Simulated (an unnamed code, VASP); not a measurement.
## Two plane-wave programs on CO2

```
CELL_PARAMETERS angstrom
-1.98183 1.98183 2.99058
1.98183 -1.98183 2.99058
1.98183 1.98183 -2.99058
ATOMIC_POSITIONS crystal
C 0.00000 0.00000 0.00000
C 0.75000 0.25000 0.50000
O 0.37500 0.28960 0.41460
O 0.03960 0.62500 0.91460
O 0.71040 0.12500 0.08540
O 0.87500 0.96040 0.58540
```

Alike in both runs: functional PBE; k mesh 6 × 6 × 6; occupations gaussian, width 0.1 eV; no spin polarisation.

The unnamed code relaxed the structure, and its values are those at the end. VASP's run is a single point on that final structure, the one shown.

```csv
,VASP,unnamed code
version,VASP 6.6.1,unnamed code
potentials or method,"VASP PAW PBE potentials, release 64 (C_h, O_h)","scalar-relativistic, plane waves, PAW"
plane-wave cutoff (eV),1340,420
valence electrons in the cell,32,32
```

|  | VASP | unnamed code | unnamed code less VASP |
| --- | --- | --- | --- |
| gap on the k mesh at the Fermi level (eV) | 7.69 | 7.71 | +0.011 |
| least direct gap on the mesh (eV) | 8.12 | 8.12 | +0.006 |
| pressure (GPa) | -0.3 | 0.0 | +0.33 |
| rms of the force components (eV/Å) | 0.006 | 0.007 | +0.0014 |

Time and hardware:

- unnamed code: 41 s of wall time on 1 thread of an Arm Neoverse V1, started by `dft run input.yaml --threads 1 --pin off --max-ram 2560MiB --backend cpu --events-out ev --progress --plain --runs-dir out`.

Each time is that of a single run on a shared host, so it is rough. The unnamed code's time covers its whole relaxation, of 8 steps. The unnamed code was a development build.
